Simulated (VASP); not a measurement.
# Si3Ge (P-4m2) in VASP: a series of runs

The runs below take Si3Ge through single point, with r2SCAN.

All numbers are computed with VASP 6.6.1; they aren't measurements. Logs are shortened: lines on timing, memory, paths and dates and some standing lists are left out, and cuts for length are marked.

## (1) The cell of the first run

Symmetry: P-4m2, No. 115, tetragonal system. The conventional cell has a = 3.809 Å, b = 3.809 Å, c = 5.372 Å, α = 90.00°, β = 90.00°, γ = 90.00°. Si (site symmetry 2mm) has 2 Si at 2.32 Å and 2 Ge at 2.35 Å within 3.1 Å. Si (site symmetry -4m2) has 4 Si at 2.32 Å within 3.1 Å. Ge (site symmetry -4m2) has 4 Si at 2.35 Å within 3.1 Å.

## (2) Single point, r2SCAN (volume changed by -6%)

File POSCAR:

```
Si3Ge
1.0
    3.8087254378      0.0000000000      0.0000000000
    0.0000000000      3.8087254378      0.0000000000
    0.0000000000      0.0000000000      5.3717343954
Si Ge
3 1
Direct
    0.5000000000      0.0000000000      0.7548774919
    0.5000000000      0.5000000000      0.0000000000
    0.0000000000      0.5000000000      0.2451225081
    0.0000000000      0.0000000000      0.5000000000
```

File INCAR.step1:

```
ALGO = Normal
EDIFF = 1E-4
ENCUT = 520
GGA = PE
ISMEAR = 0
LASPH = True
LCHARG = False
LREAL = False
LWAVE = True
NBANDS = 21
NELM = 100
PREC = Accurate
SIGMA = 0.01
```

File INCAR.step2:

```
ALGO = Normal
EDIFF = 1E-6
ENCUT = 520
ISIF = 2
ISMEAR = 0
ISTART = 1
LASPH = True
LCHARG = False
LMIXTAU = True
LREAL = False
LWAVE = False
METAGGA = R2SCAN
NBANDS = 21
NELM = 100
PREC = Accurate
SIGMA = 0.01
```

File KPOINTS:

```
k-points
0
Gamma
  6 6 4
```

Potentials or basis: VASP PAW PBE potentials, release 64 (Si, Ge_d).

On the command line:

```bash
> cat potpaw_PBE.64/Si/POTCAR potpaw_PBE.64/Ge_d/POTCAR > POTCAR
> cp INCAR.step1 INCAR
> mpirun -np 1 vasp_std > vasp.out
> cp INCAR.step2 INCAR
> mpirun -np 1 vasp_std > vasp.out
```

OUTCAR:

```text
EDIFF = 1E-6
   ENCUT = 520
   ISIF = 2
   ISMEAR = 0
   ISTART = 1
   LASPH = True
   LREAL = False
   METAGGA = R2SCAN
   NELM = 100
   PREC = Accurate

 ion  position               nearest neighbor table
   1  0.500  0.000  0.755-   2 2.32   2 2.32   4 2.35   4 2.35
   2  0.500  0.500  0.000-   1 2.32   3 2.32   1 2.32   3 2.32
   3  0.000  0.500  0.245-   2 2.32   2 2.32   4 2.35   4 2.35
   4  0.000  0.000  0.500-   1 2.35   3 2.35   3 2.35   1 2.35

  LATTYP: Found a simple tetragonal cell.
 ALAT       =     3.8087254378
 C/A-ratio  =     1.4103758549

  Lattice vectors:

 A1 = (   3.8087254378,   0.0000000000,   0.0000000000)
 A2 = (   0.0000000000,   3.8087254378,   0.0000000000)
 A3 = (   0.0000000000,   0.0000000000,   5.3717343954)

Analysis of symmetry for initial positions (statically):
=====================================================================
 Subroutine PRICEL returns:
 Original cell was already a primitive cell.

 Routine SETGRP: Setting up the symmetry group for a
 simple tetragonal supercell.

 Subroutine GETGRP returns: Found  8 space group operations
 (whereof  8 operations were pure point group operations)
 out of a pool of 16 trial point group operations.

The static configuration has the point symmetry D_2d.

Analysis of symmetry for dynamics (positions and initial velocities):
=====================================================================
 Subroutine PRICEL returns:
 Original cell was already a primitive cell.

 Routine SETGRP: Setting up the symmetry group for a
 simple tetragonal supercell.

 Subroutine GETGRP returns: Found  8 space group operations
 (whereof  8 operations were pure point group operations)
 out of a pool of 16 trial point group operations.

The dynamic configuration has the point symmetry D_2d.

 Subroutine INISYM returns: Found  8 space group operations
 (whereof  8 operations are pure point group operations),
 and found     1 'primitive' translations

----------------------------------------------------------------------------------------

                                     Primitive cell

  volume of cell :      77.9245
[... 86 lines left out ...]
   ICHARG =      0    charge: 1-file 2-atom 10-const
   ISPIN  =      1    spin polarized calculation?
   LNONCOLLINEAR =      F non collinear calculations
   LSORBIT =      F    spin-orbit coupling
   LASPH  =      T    aspherical Exc in radial PAW
   ENCUT  =  520.0 eV  38.22 Ry    6.18 a.u.   7.08  7.08  9.99*2*pi/ulx,y,z
   NELM   =    100;   NELMIN=  2; NELMDL=  0     # of ELM steps
   EDIFF  = 0.1E-05   stopping-criterion for ELM
   LREAL  =      F    real-space projection
   EDIFFG = 0.1E-04   stopping-criterion for IOM
   NSW    =      0    number of steps for IOM
   IBRION =     -1    ionic relax: 0-MD 1-quasi-New 2-CG
   NFREE  =      0    steps in history (QN), initial steepest desc. (CG)
   ISIF   =      2    stress and relaxation
   ISYM   =      2    0-nonsym 1-usesym 2-fastsym
   POTIM  = 0.5000    time-step for ionic-motion
   TEBEG  =    0.0;   TEEND  =   0.0 temperature during run
   PSTRESS=    0.0 pullay stress
   NELECT =      26.0000    total number of electrons
   NUPDOWN=      -1.0000    fix difference up-down
   EMIN   =  10.00;   EMAX   =-10.00  energy-range for DOS
   EFERMI =   0.00;   METHOD = LEGACY
   ISMEAR =     0;   SIGMA  =   0.01  broadening in eV -4-tet -1-fermi 0-gaus
   EFERMI_NEDOS =   21; number of points for ismear=-14 and -15
   IALGO  =     38    algorithm
   IMIX   =      4    mixing-type and parameters
     AMIX     =   0.40;   BMIX     =  1.00
     AMIX_MAG =   1.60;   BMIX_MAG =  1.00
  volume/ion in A,a.u.               =      19.48       131.47
  Fermi-wavevector in a.u.,A,eV,Ry     =   1.135467  2.145722 17.541803  1.289286
  Thomas-Fermi vector in A             =   2.272172
   LORBIT       =      0    0 simple, 1 ext, 2 COOP (PROOUT), +10 PAW based schemes
   METAGGA = R2SCAN    functional components
   LHFCALC =     F    Hartree Fock is set to
   AEXX    =    0.0000 exact exchange contribution
   IVDW    =     0    specifies the selected vdW correction
   LEPSILON=     F    determine dielectric tensor
   LRPA    =     F    only Hartree local field effects (RPA)
 non-spin polarized calculation
 Gauss-broadening in eV      SIGMA  =   0.01
  energy-cutoff  :      520.00
  volume of cell :       77.92
 maximum number of plane-waves:      2112
   NGX = 15   NGY = 15   NGZ = 19

 number of electron      25.9999973 magnetization

 Free energy of the ion-electron system (eV)
  ---------------------------------------------------
  ext. energy  EPLUGINS =         0.00000000
  ---------------------------------------------------
  free energy    TOTEN  =       -40.05537484 eV

  energy without entropy =      -40.05537484  energy(sigma->0) =      -40.05537484

 E-fermi :   6.1750     XC(G=0): -10.3811

 val. band max:        6.1020591387   @ k =   0.0000   0.0000   0.0000
 cond. band min:       6.5477359218   @ k =   0.5000   0.5000   0.0000
 fundamental gap:      0.4456767832
 Fermi energy:         6.1749562140

 k-point     1 :       0.0000    0.0000    0.0000
  band No.  band energies     occupation
      1     -18.8200      2.00000
      2     -18.8072      2.00000
      3     -18.8072      2.00000
      4     -18.7778      2.00000
      5     -18.7690      2.00000
      6      -7.0948      2.00000
[... 565 lines left out ...]
     20      14.2272      0.00000
     21      14.4423      0.00000

 [... further k-points ...]

------------------------ aborting loop because EDIFF is reached ----------------------------------------

  FORCE on cell =-STRESS in cart. coord.  units (eV):
  Direction    XX          YY          ZZ          XY          YZ          ZX
  --------------------------------------------------------------------------------------
  -------------------------------------------------------------------------------------
  Total        3.0582760      3.0582760      3.0401990      0.0000000      0.0000000      0.0000000
  in kB       62.8801239     62.8801239     62.5084505      0.0000000      0.0000000      0.0000000
  external PRESSURE =      62.7562328 kB  Pullay stress =       0.0000000 kB

 VOLUME and BASIS-vectors are now :
 -----------------------------------------------------------------------------
  energy-cutoff  :      520.00
  volume of cell :       77.92
      direct lattice vectors                 reciprocal lattice vectors
     3.808725438  0.000000000  0.000000000     0.262555024  0.000000000  0.000000000
     0.000000000  3.808725438  0.000000000     0.000000000  0.262555024  0.000000000
     0.000000000  0.000000000  5.371734395     0.000000000  0.000000000  0.186159614

 POSITION                                       TOTAL-FORCE (eV/Angst)
 -----------------------------------------------------------------------------------
      1.90436      0.00000      4.05500        -0.000000     -0.000000      0.014625
      1.90436      1.90436      0.00000        -0.000000     -0.000000      0.000000
      0.00000      1.90436      1.31673        -0.000000     -0.000000     -0.014625
      0.00000      0.00000      2.68587         0.000000      0.000000      0.000000
 -----------------------------------------------------------------------------------
    total drift:                               -0.000000     -0.000000      0.000000

  FREE ENERGIE OF THE ION-ELECTRON SYSTEM (eV)
  ---------------------------------------------------
  free  energy   TOTEN  =       -40.0553748386 eV

  energy  without entropy=      -40.0553748386  energy(sigma->0) =      -40.05537484
```

OSZICAR.step1:

```text
N       E                     dE             d eps       ncg     rms          rms(c)
DAV:   1     0.165575146952E+03    0.16558E+03   -0.12068E+04  1523   0.203E+03
DAV:   2     0.241078622038E+01   -0.16316E+03   -0.15579E+03  1383   0.541E+02
DAV:   3    -0.200975196821E+02   -0.22508E+02   -0.22242E+02  1483   0.108E+02
DAV:   4    -0.209173055416E+02   -0.81979E+00   -0.81908E+00  1562   0.220E+01
DAV:   5    -0.209356897281E+02   -0.18384E-01   -0.18383E-01  1541   0.369E+00    0.683E+00
DAV:   6    -0.206733270533E+02    0.26236E+00   -0.13813E-01  1485   0.208E+00    0.414E+00
DAV:   7    -0.205580210865E+02    0.11531E+00   -0.25819E-01  1410   0.256E+00    0.305E-01
DAV:   8    -0.205599598835E+02   -0.19388E-02   -0.19813E-02  1504   0.110E+00    0.170E-01
DAV:   9    -0.205607302964E+02   -0.77041E-03   -0.17699E-03  1508   0.281E-01    0.861E-02
DAV:  10    -0.205607669959E+02   -0.36700E-04   -0.81054E-05  1137   0.628E-02
   1 F= -.20560767E+02 E0= -.20560767E+02  d E =-.168771E-48
```

It took 61 s on 1 thread of Intel Xeon Platinum 8559C (Emerald Rapids), shared host; peak memory 0.2 GiB.

What came out:

```
Free energy            : -40.0554 eV
Pressure               : 6.3 GPa
Largest force          : 0.015 eV/Å
Band gap on the k mesh : 0.45 eV, indirect (least direct gap 0.73 eV)
```

Forces on the atoms (eV/Å):
```
Si   0.000  0.000  0.015
Si   0.000  0.000  0.000
Si   0.000  0.000 -0.015
Ge   0.000  0.000  0.000
```

Levels at points of the mesh, in eV from the valence-band top:
```csv
k point,band 9,band 10,band 11,band 12,band 13,band 14,band 15,band 16,band 17,band 18
"(0.00, 0.00, 0.00)",-3.28,-3.28,-0.04,0.00,0.00,0.73,0.93,2.76,2.76,2.81
"(0.50, 0.00, 0.00)",-5.86,-4.21,-4.15,-1.69,-1.43,2.48,2.91,5.09,5.26,5.62
"(0.50, 0.50, 0.00)",-8.44,-3.30,-3.25,-3.25,-3.20,0.45,0.93,0.93,1.09,10.97
"(0.00, 0.00, 0.50)",-3.64,-2.30,-2.30,-2.05,-2.05,1.04,1.39,3.43,3.57,6.16
"(0.50, 0.00, 0.50)",-7.56,-1.58,-1.41,-1.37,-1.25,1.50,2.00,3.44,3.54,3.75
"(0.50, 0.50, 0.50)",-8.23,-4.35,-4.34,-4.34,-4.23,4.52,4.75,4.75,4.90,5.38
```

Caveat: the cell differs from its parent crystal (volume changed by -6%); the PAW data sets were made with another functional, which shifts forces and pressure a little.

## (3) Single point, r2SCAN (volume changed by -3%)

File POSCAR:

```
Si3Ge
1.0
    3.8488202309      0.0000000000      0.0000000000
    0.0000000000      3.8488202309      0.0000000000
    0.0000000000      0.0000000000      5.4282831236
Si Ge
3 1
Direct
    0.5000000000      0.0000000000      0.7548774919
    0.5000000000      0.5000000000      0.0000000000
    0.0000000000      0.5000000000      0.2451225081
    0.0000000000      0.0000000000      0.5000000000
```

File INCAR.step1:

```
SYSTEM = Si3Ge
PREC = Accurate
ENCUT = 520
ISMEAR = 0
SIGMA = 0.01
LREAL = .FALSE.
LASPH = .TRUE.
NELM = 80
NBANDS = 21
GGA = PE
ALGO = Normal
EDIFF = 1E-4
LWAVE = .TRUE.
LCHARG = .FALSE.
```

File INCAR.step2:

```
SYSTEM = Si3Ge
PREC = Accurate
ENCUT = 520
EDIFF = 1E-7
ISMEAR = 0
SIGMA = 0.01
LREAL = .FALSE.
LASPH = .TRUE.
NELM = 80
ALGO = Normal
ISIF = 2
LWAVE = .FALSE.
LCHARG = .FALSE.
METAGGA = R2SCAN
LMIXTAU = .TRUE.
NBANDS = 21
ISTART = 1
```

File KPOINTS:

```
regular mesh
0
G
  6 6 4
  0 0 0
```

Potentials or basis: VASP PAW PBE potentials, release 64 (Si, Ge_d).

On the command line:

```bash
> cat potpaw_PBE.64/Si/POTCAR potpaw_PBE.64/Ge_d/POTCAR > POTCAR
> cp INCAR.step1 INCAR
> mpirun -np 1 vasp_std > vasp.out
> cp INCAR.step2 INCAR
> mpirun -np 1 vasp_std > vasp.out
```

Wall time 90 s (1 thread of Intel Xeon Platinum 8559C (Emerald Rapids), shared host); peak memory 0.21 GiB.

Results (log left out):

- Free energy: -40.1254 eV
- Pressure: 2.8 GPa
- Largest force: 0.018 eV/Å
- Band gap on the k mesh: 0.51 eV, indirect (least direct gap 0.79 eV)

Forces on the atoms (eV/Å):
```
Si   0.000  0.000  0.018
Si   0.000  0.000  0.000
Si   0.000  0.000 -0.018
Ge   0.000  0.000  0.000
```

Levels at points of the mesh, in eV from the valence-band top:
```tsv
k point	band 10	band 11	band 12	band 13	band 14	band 15	band 16	band 17
(0.00, 0.00, 0.00)	-3.18	-0.03	0.00	0.00	0.79	0.98	2.75	2.75
(0.50, 0.00, 0.00)	-4.08	-4.01	-1.65	-1.38	2.46	2.87	5.03	5.19
(0.50, 0.50, 0.00)	-3.21	-3.15	-3.15	-3.10	0.51	0.99	0.99	1.15
(0.00, 0.00, 0.50)	-2.24	-2.24	-1.98	-1.98	1.08	1.41	3.43	3.56
(0.50, 0.00, 0.50)	-1.55	-1.37	-1.33	-1.21	1.39	1.88	3.46	3.56
(0.50, 0.50, 0.50)	-4.19	-4.19	-4.19	-4.10	4.52	4.74	4.74	4.90
```

Caveat: the cell differs from its parent crystal (volume changed by -3%); the PAW data sets were made with another functional, which shifts forces and pressure a little.

## (4) Single point, r2SCAN

This run uses another cell than the first one, of 20.72 Å³/atom, 1.064 times its volume.

File POSCAR:

```
Si3Ge
1.0
    3.8880966195      0.0000000000      0.0000000000
    0.0000000000      3.8880966195      0.0000000000
    0.0000000000      0.0000000000      5.4836775937
Si Ge
3 1
Direct
    0.5000000000      0.0000000000      0.7548774919
    0.5000000000      0.5000000000      0.0000000000
    0.0000000000      0.5000000000      0.2451225081
    0.0000000000      0.0000000000      0.5000000000
```

File INCAR.step1:

```
  PREC = Accurate
  ENCUT = 520
  ISMEAR = 0
  SIGMA = 0.01
  LREAL = F
  LASPH = T
  NELM = 100
  NBANDS = 21
  GGA = PE
  ALGO = Normal
  EDIFF = 1E-4
  LWAVE = T
  LCHARG = F
```

File INCAR.step2:

```
  PREC = Accurate
  ENCUT = 520
  EDIFF = 1E-6
  ISMEAR = 0
  SIGMA = 0.01
  LREAL = F
  LASPH = T
  NELM = 100
  ALGO = Normal
  ISIF = 2
  LWAVE = F
  LCHARG = F
  METAGGA = R2SCAN
  LMIXTAU = T
  NBANDS = 21
  ISTART = 1
```

File KPOINTS:

```
Automatic mesh
0
Gamma
  6 6 4
```

On the command line:

```bash
> cat potpaw_PBE.64/Si/POTCAR potpaw_PBE.64/Ge_d/POTCAR > POTCAR
> cp INCAR.step1 INCAR
> mpirun -np 1 vasp_std > vasp.out
> cp INCAR.step2 INCAR
> mpirun -np 1 vasp_std > vasp.out
```

Wall time 83 s (1 thread of Intel Xeon Platinum 8559C (Emerald Rapids), shared host); peak memory 0.21 GiB.

The run converged. Its results:

* Free energy: -40.1457 eV
* Pressure: -0.1 GPa
* Largest force: 0.020 eV/Å
* Band gap on the k mesh: 0.58 eV, indirect (least direct gap 0.85 eV)

Forces on the atoms (eV/Å):
```
Si   0.000  0.000  0.020
Si   0.000  0.000  0.000
Si   0.000  0.000 -0.020
Ge   0.000  0.000  0.000
```

Levels at points of the mesh, in eV from the valence-band top:
| k point | band 9 | band 10 | band 11 | band 12 | band 13 | band 14 | band 15 | band 16 | band 17 | band 18 |
| --- | --- | --- | --- | --- | --- | --- | --- | --- | --- | --- |
| (0.00, 0.00, 0.00) | -3.09 | -3.09 | -0.03 | 0.00 | 0.00 | 0.85 | 1.02 | 2.73 | 2.73 | 2.78 |
| (0.50, 0.00, 0.00) | -5.73 | -3.95 | -3.89 | -1.61 | -1.34 | 2.45 | 2.83 | 4.97 | 5.13 | 5.43 |
| (0.50, 0.50, 0.00) | -8.21 | -3.12 | -3.06 | -3.06 | -3.00 | 0.58 | 1.04 | 1.04 | 1.20 | 10.43 |
| (0.00, 0.00, 0.50) | -3.64 | -2.17 | -2.17 | -1.92 | -1.92 | 1.11 | 1.44 | 3.41 | 3.53 | 5.96 |
| (0.50, 0.00, 0.50) | -7.24 | -1.51 | -1.34 | -1.30 | -1.18 | 1.28 | 1.75 | 3.48 | 3.58 | 3.75 |
| (0.50, 0.50, 0.50) | -8.04 | -4.05 | -4.05 | -4.05 | -3.97 | 4.52 | 4.73 | 4.73 | 4.89 | 5.10 |

Caveat: the PAW data sets were made with another functional, which shifts forces and pressure a little. A k mesh can miss the band edges.

## (5) Summary

| cell | gap on the mesh (eV) | pressure (GPa) | largest force (eV/Å) |
| --- | --- | --- | --- |
| a = 3.809, b = 3.809, c = 5.372 Å, 4 atoms | 0.45 | 6.3 | 0.01 |
| a = 3.849, b = 3.849, c = 5.428 Å, 4 atoms | 0.51 | 2.8 | 0.02 |
| a = 3.888, b = 3.888, c = 5.484 Å, 4 atoms | 0.58 | -0.1 | 0.02 |

Alike in all rows: task single point; level r2SCAN; potentials or basis VASP PAW PBE potentials, release 64 (Si, Ge_d); no spin polarisation; k mesh 6 × 6 × 4; cutoff (eV) 520; smearing gaussian 0.01 eV.

Caveats: the PAW data sets were made with another functional, which shifts forces and pressure a little.

Total energies depend on the potentials used, so only differences within one code and one set of settings carry meaning.
